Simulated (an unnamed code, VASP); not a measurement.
## B3Pd in VASP and in the unnamed code

```
CELL_PARAMETERS angstrom
3.54192 0.00000 0.00000
0.00000 3.54192 0.00000
0.00000 0.00000 6.21257
ATOMIC_POSITIONS crystal
B 0.00000 0.50000 0.36260
B 0.50000 0.00000 0.36260
B 0.00000 0.50000 0.63740
B 0.50000 0.00000 0.63740
B 0.50000 0.50000 0.73688
B 0.50000 0.50000 0.26312
Pd 0.00000 0.50000 0.00000
Pd 0.50000 0.00000 0.00000
```

Alike in both runs: functional PBE; k mesh 4 × 4 × 4; occupations gaussian, width 0.2 eV; no spin polarisation.

The unnamed code relaxed the structure, and its values are those at the end. VASP's run is a single point on that final structure, the one shown.

|  | VASP | unnamed code |
| --- | --- | --- |
| version | VASP 6.6.1 | unnamed code |
| potentials or method | VASP PAW PBE potentials, release 64 (B, Pd) | scalar-relativistic, plane waves, PAW |
| plane-wave cutoff (eV) | 500 | 420 |
| valence electrons in the cell | 38 | 54 |

VASP gave:

* gap on the k mesh at the Fermi level (eV): none
* pressure (GPa): 0.1
* rms of the force components (eV/Å): 0.009

Q: What did the unnamed code give for the same quantities?

A: gap on the k mesh at the Fermi level (eV): none; pressure (GPa): 0.2; rms of the force components (eV/Å): 0.008.

A gap of «none» marks a metal or a gap that the smearing closes. VASP's potentials hold 38 valence electrons a cell and the unnamed code's 54, so a difference there can come from the potentials and not from the codes.

The k mesh is coarse, so the values compare programs but aren't converged.

Cost of the runs:

- unnamed code: 54 s of wall time on 1 thread of an Arm Neoverse V2, started by `dft run input.yaml --threads 1 --pin off --max-ram 2560MiB --backend cpu --events-out ev --progress --plain --runs-dir out`.

Each time is that of a single run on a host shared with other jobs, which can slow it. The unnamed code's time covers its whole relaxation, of 16 steps. The unnamed code was a development build.
